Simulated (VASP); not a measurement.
**Ti2Ag: single point with LDA**

Crystal: Ti2Ag.

```
CELL_PARAMETERS angstrom
-1.42290 1.42290 5.92855
1.42290 -1.42290 5.92855
1.42290 1.42290 -5.92855
ATOMIC_POSITIONS crystal
Ti 0.32849 0.32849 0.00000
Ti 0.67151 0.67151 0.00000
Ag 0.00000 0.00000 0.00000
```

| Property | Result |
| --- | --- |
| Program | VASP 6.6.1 |
| Task | single point |
| Functional | LDA |
| Potentials or basis | VASP PAW LDA potentials, release 64 (Ti_sv, Ag) |
| Cutoff | 520 eV |
| k mesh | 17 × 17 × 17 |
| Occupations | fermi-dirac, width 0.05 eV |
| Spin | no spin polarisation |
| Dipole correction | no |
| Further INCAR settings | ALGO = Normal; EDIFF = 1e-07; NBANDS = 24 |

```yaml
Pressure: 0.1 GPa
Largest_force: 0.016 eV/Å
Band_gap_on_the_k_mesh: zero (an odd number of electrons rules out a gap without spin polarisation)
```

Forces on the atoms (eV/Å):
```
Ti   0.000  0.000 -0.016
Ti   0.000  0.000  0.016
Ag   0.000  0.000  0.000
```

Stress tensor (GPa, compression positive):
```
0.01 0.00 0.00
0.00 0.01 0.00
0.00 0.00 0.15
```

Levels at points of the mesh, in eV from the Fermi level:
| k point | band 15 | band 16 | band 17 | band 18 | band 19 | band 20 |
| --- | --- | --- | --- | --- | --- | --- |
| (0.00, 0.00, 0.00) | -3.33 | -1.71 | -1.58 | 0.20 | 0.52 | 1.38 |

It took 38 min on 1 thread of Oxide Virtual Turin-like Processor, on a shared host, peak memory 0.57 GiB.
